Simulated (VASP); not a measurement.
# TePb3Se2: single point with PBE

Crystal: TePb3Se2.

```
CELL_PARAMETERS angstrom
-2.24529 9.46630 2.28710
2.24529 -9.46630 2.28710
2.24529 9.46630 -2.28710
ATOMIC_POSITIONS crystal
Te 0.02395 0.02395 0.00000
Pb 0.12992 0.95848 0.17144
Pb 0.50358 0.00358 0.50000
Pb 0.78704 0.95848 0.82856
Se 0.36114 0.02695 0.33419
Se 0.69276 0.02695 0.66581
```

```json
{
 "Program": "VASP 6.6.1",
 "Task": "single point",
 "Functional": "PBE",
 "Potentials or basis": "VASP PAW PBE potentials, release 64 (Te, Pb_d, Se)",
 "Cutoff": "500 eV",
 "k mesh": "6 × 6 × 6",
 "Occupations": "gaussian, width 0.1 eV",
 "Spin": "no spin polarisation",
 "Dipole correction": "no",
 "Further INCAR settings": "ALGO = Normal; EDIFF = 1e-06; NBANDS = 39"
}
```

```
Pressure               : 0.0 GPa
Largest force          : 0.043 eV/Å
Band gap on the k mesh : 0.62 eV
```

Forces on the atoms (eV/Å):
```
Te   0.000  0.000 -0.043
Pb   0.000  0.002  0.035
Pb   0.000  0.000  0.041
Pb   0.000 -0.002  0.035
Se   0.000 -0.012 -0.034
Se   0.000  0.012 -0.034
```

Stress tensor (GPa, compression positive):
```
-0.10  0.00  0.00
 0.00  0.15  0.00
 0.00  0.00  0.00
```

Levels at points of the mesh, in eV from the valence-band top:
| k point | band 28 | band 29 | band 30 | band 31 | band 32 | band 33 |
| --- | --- | --- | --- | --- | --- | --- |
| (0.00, 0.00, 0.00) | -1.46 | -1.40 | -1.39 | 3.35 | 3.52 | 3.74 |
| (0.50, 0.00, 0.00) | -0.70 | -0.56 | -0.09 | 0.79 | 1.29 | 1.52 |
| (0.00, 0.50, 0.00) | -2.61 | -1.37 | -1.11 | 2.84 | 2.88 | 3.62 |
| (0.50, 0.50, 0.00) | -0.83 | -0.52 | 0.00 | 0.62 | 1.40 | 1.45 |
| (0.50, 0.50, 0.50) | -1.69 | -0.72 | -0.27 | 1.92 | 2.19 | 3.21 |

Wall time 39 min on 1 thread of Oxide Virtual Turin-like Processor, on a shared host, peak memory 1.1 GiB.

Caveat: spin-orbit coupling is left out, which moves the levels of the heavy elements. A k mesh can miss the band edges.
